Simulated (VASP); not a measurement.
Here is a VASP 6.6.1 calculation.

INCAR

```
SYSTEM = TaN
ALGO = Normal
EDIFF = 1E-6
ENCUT = 520
GGA = PS
ISIF = 2
ISMEAR = 0
LASPH = .True.
LCHARG = .True.
LELF = .True.
LREAL = .False.
LVHAR = .True.
LWAVE = .False.
NBANDS = 15
NELM = 80
PREC = Accurate
SIGMA = 0.15
```

Contents of KPOINTS:

```
k-points
0
Gamma
  20 20 20
  0 0 0
```

The input POSCAR:

```
TaN
1.0
    0.1822563839      2.3015166620      2.3015166620
    2.3015166620      0.1822563839      2.3015166620
    2.3015166620      2.3015166620      0.1822563839
Ta N
1 1
Direct
    0.5000000000      0.5000000000      0.5000000000
    0.0000000000      0.0000000000      0.0000000000
```

Potentials or basis: VASP PAW PBE potentials, release 64 (Ta_pv, N).

Run with:

```console
$ cat potpaw_PBE.64/Ta_pv/POTCAR potpaw_PBE.64/N/POTCAR > POTCAR
$ mpirun -np 1 vasp_std > vasp.out
```

Q: Predict the band gap on the k mesh.

A: Zero (bands 8 and 9 overlap by 2.81 eV).

Q: What does it give for the pressure?

A: -7.0 GPa.

Stress tensor (GPa, compression positive):
```
-7.04 -4.47 -4.47
-4.47 -7.04 -4.47
-4.47 -4.47 -7.04
```

Caveat: the cell stands under tension; the PAW data sets were made with another functional, which shifts forces and pressure a little; spin-orbit coupling is left out, which moves the levels of the heavy elements.

Time and hardware: the PBEsol single point behind this (2 atoms in its input) took 82 s of wall time on one MPI rank of Intel Xeon Platinum 8559C (Emerald Rapids). The host was shared with other jobs.
